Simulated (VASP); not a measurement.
Input of a VASP 6.6.1 run:

Contents of POSCAR:

```
MoS2
1.0
    3.1838719043      0.0000000000      0.0000000000
   -1.5919359521      2.7573139516      0.0000000000
    0.0000000000      0.0000000000     30.5725179208
Mo S
1 2
Direct
    0.3333333333      0.6666666667      0.2943820337
    0.6666666667      0.3333333333      0.3451609394
    0.6666666667      0.3333333333      0.2436031280
```

File INCAR.step1:

```
ALGO = Normal
DIPOL = 0.5 0.5 0.294
EDIFF = 1E-5
ENCUT = 520
GGA = PE
IDIPOL = 3
ISIF = 2
ISMEAR = 0
LASPH = True
LCHARG = False
LDIPOL = True
LREAL = False
LWAVE = True
NBANDS = 20
NELM = 100
PREC = Accurate
SIGMA = 0.01
```

Contents of INCAR.step2:

```
ALGO = Normal
DIPOL = 0.5 0.5 0.294
EDIFF = 1E-6
ENCUT = 520
GGA = PE
HFSCREEN = 0.2079
IDIPOL = 3
ISIF = 2
ISMEAR = 0
ISTART = 1
LASPH = True
LCHARG = False
LDIPOL = True
LHFCALC = True
LREAL = False
LWAVE = False
NBANDS = 20
NELM = 100
PREC = Accurate
PRECFOCK = Normal
SIGMA = 0.01
```

The input KPOINTS:

```
k-points
0
Gamma
  6 6 1
```

Potentials or basis: VASP PAW PBE potentials, release 64 (Mo_sv, S).

The run is started by

```sh
$ cat potpaw_PBE.64/Mo_sv/POTCAR potpaw_PBE.64/S/POTCAR > POTCAR
$ cp INCAR.step1 INCAR
$ mpirun -np 1 vasp_std > vasp.out
$ cp INCAR.step2 INCAR
$ mpirun -np 1 vasp_std > vasp.out
```

(1) Estimate the band gap on the k mesh.

(2) Predict the largest force.

## Answers

(1) 2.12 eV.

(2) 0.343 eV/Å.

Caveat: the PAW data sets were made with another functional, which shifts forces and pressure a little.

Timing: the HSE06 single point behind this (3 atoms in its input) took 34 min (wall time) on one MPI rank of Intel Xeon Platinum 8488C (Sapphire Rapids). The host was shared with other jobs, which can slow a run.
